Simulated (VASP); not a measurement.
# Cr (Pm-3n) in VASP: a series of runs

Runs on Cr. Level: PBEsol. Tasks: single point.

All numbers are computed with VASP 6.6.1; they aren't measurements. Logs are shortened: lines on timing, memory, paths and dates and some standing lists are left out, and cuts for length are marked.

## Step 1: The cell of the first run

Symmetry: Pm-3n, No. 223, cubic system. The conventional cell has a = 4.488 Å, b = 4.488 Å, c = 4.488 Å, α = 90.00°, β = 90.00°, γ = 90.00°. Cr (site symmetry m-3) has 12 Cr at 2.51 Å within 3.3 Å. Within 3.0 Å of Cr (site symmetry -4m2) lie 14 Cr at 2.24 to 2.75 Å.

## Step 2: Single point, PBEsol

Contents of INCAR:

```
ALGO = Normal
EDIFF = 1E-6
ENCUT = 520
GGA = PS
ISIF = 2
ISMEAR = 0
LASPH = True
LCHARG = True
LELF = True
LREAL = False
LVHAR = True
LWAVE = False
NBANDS = 58
NELM = 60
PREC = Accurate
SIGMA = 0.1
```

Contents of KPOINTS:

```
k-points
0
Gamma
  4 4 4
```

Contents of POSCAR:

```
Cr
1.0
    4.4876104336      0.0000000000      0.0000000000
    0.0000000000      4.4876104336      0.0000000000
    0.0000000000      0.0000000000      4.4876104336
Cr
8
Direct
    0.5000000000      0.5000000000      0.5000000000
    0.0000000000      0.0000000000      0.0000000000
    0.2500000000      0.0000000000      0.5000000000
    0.5000000000      0.2500000000      0.0000000000
    0.5000000000      0.7500000000      0.0000000000
    0.7500000000      0.0000000000      0.5000000000
    0.0000000000      0.5000000000      0.7500000000
    0.0000000000      0.5000000000      0.2500000000
```

Potentials or basis: VASP PAW PBE potentials, release 64 (Cr_pv).

Run with:

```
$ cat potpaw_PBE.64/Cr_pv/POTCAR > POTCAR
$ mpirun -np 1 vasp_std > vasp.out
```

OUTCAR:

```text
EDIFF = 1E-6
   ENCUT = 520
   GGA = PS
   ISIF = 2
   ISMEAR = 0
   LASPH = True
   LREAL = False
   NELM = 60
   PREC = Accurate

 ion  position               nearest neighbor table
   1  0.500  0.500  0.500-   3 2.51   4 2.51   5 2.51   6 2.51   7 2.51   8 2.51   4 2.51   5 2.51
                             3 2.51   6 2.51   7 2.51   8 2.51
   2  0.000  0.000  0.000-   3 2.51   4 2.51   5 2.51   6 2.51   7 2.51   8 2.51   3 2.51   6 2.51
                             7 2.51   8 2.51   4 2.51   5 2.51
   3  0.250  0.000  0.500-   6 2.24   6 2.24   1 2.51   2 2.51   1 2.51   2 2.51   8 2.75   5 2.75
                             4 2.75   5 2.75   4 2.75   7 2.75   8 2.75   7 2.75
   4  0.500  0.250  0.000-   5 2.24   5 2.24   1 2.51   1 2.51   2 2.51   2 2.51   8 2.75   3 2.75
                             3 2.75   6 2.75   6 2.75   7 2.75   7 2.75   8 2.75
   5  0.500  0.750  0.000-   4 2.24   4 2.24   1 2.51   1 2.51   2 2.51   2 2.51   8 2.75   3 2.75
                             3 2.75   6 2.75   6 2.75   7 2.75   7 2.75   8 2.75
   6  0.750  0.000  0.500-   3 2.24   3 2.24   1 2.51   2 2.51   1 2.51   2 2.51   8 2.75   4 2.75
                             4 2.75   5 2.75   5 2.75   7 2.75   8 2.75   7 2.75
   7  0.000  0.500  0.750-   8 2.24   8 2.24   1 2.51   2 2.51   2 2.51   1 2.51   3 2.75   4 2.75
                             5 2.75   3 2.75   6 2.75   6 2.75   4 2.75   5 2.75
   8  0.000  0.500  0.250-   7 2.24   7 2.24   1 2.51   2 2.51   2 2.51   1 2.51   3 2.75   4 2.75
                             5 2.75   3 2.75   6 2.75   6 2.75   4 2.75   5 2.75

  LATTYP: Found a simple cubic cell.
 ALAT       =     4.4876104336

  Lattice vectors:

 A1 = (   4.4876104336,   0.0000000000,   0.0000000000)
 A2 = (   0.0000000000,   4.4876104336,   0.0000000000)
 A3 = (   0.0000000000,   0.0000000000,   4.4876104336)

Analysis of symmetry for initial positions (statically):
=====================================================================
 Subroutine PRICEL returns:
 Original cell was already a primitive cell.

 Routine SETGRP: Setting up the symmetry group for a
 simple cubic supercell.

 Subroutine GETGRP returns: Found 48 space group operations
 (whereof 24 operations were pure point group operations)
 out of a pool of 48 trial point group operations.

The static configuration has the point symmetry T_h .
 The point group associated with its full space group is O_h .

Analysis of symmetry for dynamics (positions and initial velocities):
=====================================================================
 Subroutine PRICEL returns:
 Original cell was already a primitive cell.

 Routine SETGRP: Setting up the symmetry group for a
 simple cubic supercell.

 Subroutine GETGRP returns: Found 48 space group operations
 (whereof 24 operations were pure point group operations)
 out of a pool of 48 trial point group operations.

The dynamic configuration has the point symmetry T_h .
 The point group associated with its full space group is O_h .

 Subroutine INISYM returns: Found 48 space group operations
 (whereof 24 operations are pure point group operations),
 and found     1 'primitive' translations

----------------------------------------------------------------------------------------

                                     Primitive cell

  volume of cell :      90.3744

  direct lattice vectors                    reciprocal lattice vectors
     4.487610434  0.000000000  0.000000000     0.222835742  0.000000000  0.000000000
     0.000000000  4.487610434  0.000000000     0.000000000  0.222835742  0.000000000
     0.000000000  0.000000000  4.487610434     0.000000000  0.000000000  0.222835742

  length of vectors
     4.487610434  4.487610434  4.487610434     0.222835742  0.222835742  0.222835742

  position of ions in fractional coordinates (direct lattice)
     0.500000000  0.500000000  0.500000000
     0.000000000  0.000000000  0.000000000
     0.250000000  0.000000000  0.500000000
     0.500000000  0.250000000  0.000000000
     0.500000000  0.750000000  0.000000000
     0.750000000  0.000000000  0.500000000
     0.000000000  0.500000000  0.750000000
     0.000000000  0.500000000  0.250000000

  ion indices of the primitive-cell ions
   primitive index   ion index
                 1           1
                 2           2
                 3           3
                 4           4
                 5           5
                 6           6
                 7           7
                 8           8

----------------------------------------------------------------------------------------

 KPOINTS: k-points

Automatic generation of k-mesh.
 Grid dimensions read from file:
 generate k-points for:    4    4    4

 Generating k-lattice:

  Cartesian coordinates                     Fractional coordinates (reciprocal lattice)
     0.055708935  0.000000000  0.000000000     0.250000000  0.000000000  0.000000000
     0.000000000  0.055708935  0.000000000     0.000000000  0.250000000  0.000000000
     0.000000000  0.000000000  0.055708935     0.000000000  0.000000000  0.250000000

  Length of vectors
     0.055708935  0.055708935  0.055708935

  Shift w.r.t. Gamma in fractional coordinates (k-lattice)
     0.000000000  0.000000000  0.000000000

 Subroutine IBZKPT returns following result:
 ===========================================

 Found     10 irreducible k-points:

 Following reciprocal coordinates:
            Coordinates               Weight
  0.000000  0.000000  0.000000      1.000000
  0.250000  0.000000  0.000000      6.000000
  0.500000  0.000000  0.000000      3.000000
  0.250000  0.250000  0.000000     12.000000
  0.500000  0.250000  0.000000     12.000000
  0.500000  0.500000  0.000000      3.000000
  0.250000  0.250000  0.250000      8.000000
  0.500000  0.250000  0.250000     12.000000
  0.500000  0.500000  0.250000      6.000000
  0.500000  0.500000  0.500000      1.000000
   k-points           NKPTS =     10   k-points in BZ     NKDIM =     10   number of bands    NBANDS=     58
   number of dos      NEDOS =    301   number of ions     NIONS =      8
   total plane-waves  NPLWV =  46656
   dimension x,y,z NGX =    36 NGY =   36 NGZ =   36
   dimension x,y,z NGXF=    72 NGYF=   72 NGZF=   72
   ions per type =               8
   NGX,Y,Z   is equivalent  to a cutoff of  13.34, 13.34, 13.34 a.u.
   NGXF,Y,Z  is equivalent  to a cutoff of  26.67, 26.67, 26.67 a.u.
 SYSTEM =  unknown system
   PREC   = accura    normal or accurate (medium, high low for compatibility)
   ISTART =      0    job   : 0-new  1-cont  2-samecut
   ICHARG =      2    charge: 1-file 2-atom 10-const
   ISPIN  =      1    spin polarized calculation?
   LNONCOLLINEAR =      F non collinear calculations
   LSORBIT =      F    spin-orbit coupling
   LASPH  =      T    aspherical Exc in radial PAW
   ENCUT  =  520.0 eV  38.22 Ry    6.18 a.u.   8.34  8.34  8.34*2*pi/ulx,y,z
   NELM   =     60;   NELMIN=  2; NELMDL= -5     # of ELM steps
   EDIFF  = 0.1E-05   stopping-criterion for ELM
   LREAL  =      F    real-space projection
   EDIFFG = 0.1E-04   stopping-criterion for IOM
   NSW    =      0    number of steps for IOM
   IBRION =     -1    ionic relax: 0-MD 1-quasi-New 2-CG
   NFREE  =      0    steps in history (QN), initial steepest desc. (CG)
   ISIF   =      2    stress and relaxation
   ISYM   =      2    0-nonsym 1-usesym 2-fastsym
   POTIM  = 0.5000    time-step for ionic-motion
   TEBEG  =    0.0;   TEEND  =   0.0 temperature during run
   PSTRESS=    0.0 pullay stress
   NELECT =      96.0000    total number of electrons
   NUPDOWN=      -1.0000    fix difference up-down
   EMIN   =  10.00;   EMAX   =-10.00  energy-range for DOS
   EFERMI =   0.00;   METHOD = LEGACY
   ISMEAR =     0;   SIGMA  =   0.10  broadening in eV -4-tet -1-fermi 0-gaus
   EFERMI_NEDOS =   21; number of points for ismear=-14 and -15
   IALGO  =     38    algorithm
   IMIX   =      4    mixing-type and parameters
     AMIX     =   0.40;   BMIX     =  1.00
     AMIX_MAG =   1.60;   BMIX_MAG =  1.00
  volume/ion in A,a.u.               =      11.30        76.23
  Fermi-wavevector in a.u.,A,eV,Ry     =   1.670386  3.156571 37.962817  2.790188
  Thomas-Fermi vector in A             =   2.755893
   LORBIT       =      0    0 simple, 1 ext, 2 COOP (PROOUT), +10 PAW based schemes
   GGA     = PS    functional components
   LHFCALC =     F    Hartree Fock is set to
   AEXX    =    0.0000 exact exchange contribution
   IVDW    =     0    specifies the selected vdW correction
   LEPSILON=     F    determine dielectric tensor
   LRPA    =     F    only Hartree local field effects (RPA)
 non-spin polarized calculation
 Gauss-broadening in eV      SIGMA  =   0.10
  energy-cutoff  :      520.00
  volume of cell :       90.37
 maximum number of plane-waves:      2469
 NGX is ok and might be reduce to    36

 number of electron      96.0000029 magnetization

 Free energy of the ion-electron system (eV)
  ---------------------------------------------------
  ext. energy  EPLUGINS =         0.00000000
  ---------------------------------------------------
  free energy    TOTEN  =       -81.40501971 eV

  energy without entropy =      -81.38557000  energy(sigma->0) =      -81.39529485

 E-fermi :  11.0079     XC(G=0): -13.9532

 val. band max:       11.0066793706   @ k =   0.2500   0.0000   0.0000
 cond. band min:      11.0277050701   @ k =   0.2500   0.0000   0.0000
 fundamental gap:      0.0210256995
 Fermi energy:        11.0078508665

 k-point     1 :       0.0000    0.0000    0.0000
  band No.  band energies     occupation
      1     -32.6493      2.00000
      2     -32.6493      2.00000
      3     -32.5242      2.00000
      4     -32.2747      2.00000
      5     -32.2747      2.00000
      6     -32.2747      2.00000
[... 50 lines left out ...]
     57      12.1580      0.00000
     58      12.5146      0.00000

 k-point     2 :       0.2500    0.0000    0.0000
  band No.  band energies     occupation
      1     -32.6589      2.00000
      2     -32.6090      2.00000
      3     -32.4018      2.00000
      4     -32.2610      2.00000
      5     -32.2610      2.00000
      6     -32.1696      2.00000
[... 483 lines left out ...]
      2     -32.1175      2.00000
      3     -32.1175      2.00000
      4     -32.1175      2.00000
      5     -32.1175      2.00000
      6     -32.1175      2.00000
[... 50 lines left out ...]
     57      12.8040      0.00000
     58      12.8040      0.00000

------------------------ aborting loop because EDIFF is reached ----------------------------------------

  FORCE on cell =-STRESS in cart. coord.  units (eV):
  Direction    XX          YY          ZZ          XY          YZ          ZX
  --------------------------------------------------------------------------------------
  -------------------------------------------------------------------------------------
  Total       -0.2554009     -0.2554009     -0.2554009      0.0000000     -0.0000000     -0.0000000
  in kB       -4.5278036     -4.5278036     -4.5278036      0.0000000     -0.0000000     -0.0000000
  external PRESSURE =      -4.5278036 kB  Pullay stress =       0.0000000 kB

 VOLUME and BASIS-vectors are now :
 -----------------------------------------------------------------------------
  energy-cutoff  :      520.00
  volume of cell :       90.37
      direct lattice vectors                 reciprocal lattice vectors
     4.487610434  0.000000000  0.000000000     0.222835742  0.000000000  0.000000000
     0.000000000  4.487610434  0.000000000     0.000000000  0.222835742  0.000000000
     0.000000000  0.000000000  4.487610434     0.000000000  0.000000000  0.222835742

 POSITION                                       TOTAL-FORCE (eV/Angst)
 -----------------------------------------------------------------------------------
      2.24381      2.24381      2.24381        -0.000000     -0.000000      0.000000
      0.00000      0.00000      0.00000        -0.000000     -0.000000      0.000000
      1.12190      0.00000      2.24381        -0.000000     -0.000000     -0.000000
      2.24381      1.12190      0.00000        -0.000000     -0.000000      0.000000
      2.24381      3.36571      0.00000         0.000000      0.000000      0.000000
      3.36571      0.00000      2.24381         0.000000      0.000000     -0.000000
      0.00000      2.24381      3.36571         0.000000      0.000000      0.000000
      0.00000      2.24381      1.12190         0.000000     -0.000000     -0.000000
 -----------------------------------------------------------------------------------
    total drift:                                0.000000      0.000000     -0.000000

  FREE ENERGIE OF THE ION-ELECTRON SYSTEM (eV)
  ---------------------------------------------------
  free  energy   TOTEN  =       -81.4050197094 eV

  energy  without entropy=      -81.3855699970  energy(sigma->0) =      -81.39529485
```

Run time: 30 s. Hardware: 1 thread of Intel Xeon 6975P-C (Granite Rapids), shared host; peak memory 0.2 GiB.

Results:

```
Free energy            : -81.4050 eV
Pressure               : -0.5 GPa
Band gap on the k mesh : zero (bands 48 and 49 overlap by 0.53 eV)
```

Caveat: the PAW data sets were made with another functional, which shifts forces and pressure a little; the run has no spin polarisation.

## Step 3: Single point, PBEsol

Contents of INCAR:

```
PREC = Accurate
ENCUT = 520
EDIFF = 1E-6
ISMEAR = 0
SIGMA = 0.1
LREAL = F
LASPH = T
NELM = 100
ALGO = Fast
ISIF = 2
LWAVE = F
LCHARG = F
GGA = PS
NBANDS = 58
```

Contents of KPOINTS:

```
regular mesh
0
Gamma
  8 8 8
```

POSCAR is that of step 2.

Potentials or basis: VASP PAW PBE potentials, release 64 (Cr_pv).

Run with:

```
$ cat potpaw_PBE.64/Cr_pv/POTCAR > POTCAR
$ mpirun -np 1 vasp_std > vasp.out
```

Wall time 1.8 min (1 thread of Intel Xeon 6975P-C (Granite Rapids), shared host); peak memory 0.27 GiB.

The run converged. Its results:

- Free energy: -81.4139 eV
- Pressure: -0.3 GPa
- Band gap on the k mesh: zero (bands 48 and 49 overlap by 0.55 eV)

Levels at points of the mesh, in eV from the Fermi level:
| k point | band 46 | band 47 | band 48 | band 49 | band 50 | band 51 |
| --- | --- | --- | --- | --- | --- | --- |
| (0.00, 0.00, 0.00) | -1.10 | -0.34 | -0.34 | -0.34 | 0.84 | 0.84 |
| (0.50, 0.00, 0.00) | -0.80 | -0.68 | -0.68 | 0.33 | 0.33 | 0.40 |
| (0.50, 0.50, 0.00) | -0.59 | -0.59 | 0.09 | 0.09 | 0.10 | 0.27 |
| (0.50, 0.50, 0.50) | -0.97 | -0.97 | -0.97 | 0.75 | 0.75 | 0.75 |

Caveat: the PAW data sets were made with another functional, which shifts forces and pressure a little; the run has no spin polarisation. Spin polarisation is off, so any magnetic state and its effect on volume and gap are missing.

The gap in the log of VASP goes by the Fermi energy; the results here count the filled bands.